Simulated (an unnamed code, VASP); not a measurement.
## One calculation of Ti2NbC3, two programs

The input INCAR:

```
SYSTEM = Ti2NbC3
  PREC = Accurate
  ENCUT = 600
  EDIFF = 1E-6
  ISMEAR = 0
  SIGMA = 0.1
  LREAL = .FALSE.
  LASPH = .TRUE.
  NELM = 60
  ALGO = Normal
  ISIF = 3
  LWAVE = .FALSE.
  LCHARG = .FALSE.
  GGA = PE
  IBRION = 2
  NSW = 90
  EDIFFG = -0.04
```

Contents of KPOINTS:

```
regular mesh
0
G
  6 6 4
  0 0 0
```

The input POSCAR:

```
Ti2NbC3
1.0
    4.5445491900      0.0000000000      0.0000000000
   -2.2722745900      3.9356950400      0.0000000000
    0.0000000000      0.0000000000      5.5540642900
Ti Nb C
2 1 3
Direct
    0.3333333300      0.6666666700      0.0000000000
    0.6666666700      0.3333333300      0.0000000000
    0.0000000000      0.0000000000      0.5000000000
    0.5000000000      0.0000000000      0.5000000000
    0.0000000000      0.5000000000      0.5000000000
    0.5000000000      0.5000000000      0.5000000000
```

Input for the unnamed code:

```yaml
crystal:
  lattice:
    - [4.54454919, 0.0, 0.0]
    - [-2.27227459, 3.93569504, 0.0]
    - [0.0, 0.0, 5.55406429]
  atoms:
    - { symbol: Ti, position: [0.33333333, 0.66666667, 0.0] }
    - { symbol: Ti, position: [0.66666667, 0.33333333, 0.0] }
    - { symbol: Nb, position: [0.0, 0.0, 0.5] }
    - { symbol: C, position: [0.5, 0.0, 0.5] }
    - { symbol: C, position: [0.0, 0.5, 0.5] }
    - { symbol: C, position: [0.5, 0.5, 0.5] }
basis:
  ecutwfc: 420
kpoints:
  mp_grid: { grid: [6, 6, 4] }
hamiltonian:
  xc: pbe
scf:
  occupations: { method: gaussian, width: 0.1 }
  lower_state_search: "off"
output:
  forces: true
  stress: true
  eigenvalues: true
relax:
  adjacent_minimum: "off"
  f_tol: 0.04
  max_steps: 70
  cell: { stress_tol: 0.4 }
```

Alike in both runs: task relaxation of cell and atoms; functional PBE; k mesh 6 × 6 × 4; occupations gaussian, width 0.1 eV; no spin polarisation.

```csv
,VASP,unnamed code
version,VASP 6.6.1,unnamed code
potentials or method,"VASP PAW PBE potentials, release 64 (Ti_sv, Nb_sv, C), cutoff 600 eV","scalar-relativistic, plane waves, PAW"
valence electrons in the cell,49,49
```

|  | VASP | unnamed code | unnamed code less VASP |
| --- | --- | --- | --- |
| gap on the k mesh at the Fermi level, each at its own relaxed structure (eV) | none | none | - |
| relaxed volume (Å³/atom) | 10.77 | 10.75 | -0.020 |
| relaxed cell length with the largest relative difference (Å) | 3.245 | 3.241 | -0.0039 |

A gap of «none» marks a metal or a gap that the smearing closes.

Noted on VASP's run: the volume moved by over 15 %.

Time and hardware:

- unnamed code: 57 s of wall time on 1 thread of an Arm Neoverse V1, started by `dft run input.yaml --threads 1 --pin off --max-ram 2560MiB --backend cpu --events-out ev --progress --plain --runs-dir out`.

Each time is that of a single run on a shared host, so it is rough. The unnamed code's time covers its whole relaxation, of 13 steps. The unnamed code was a development build.
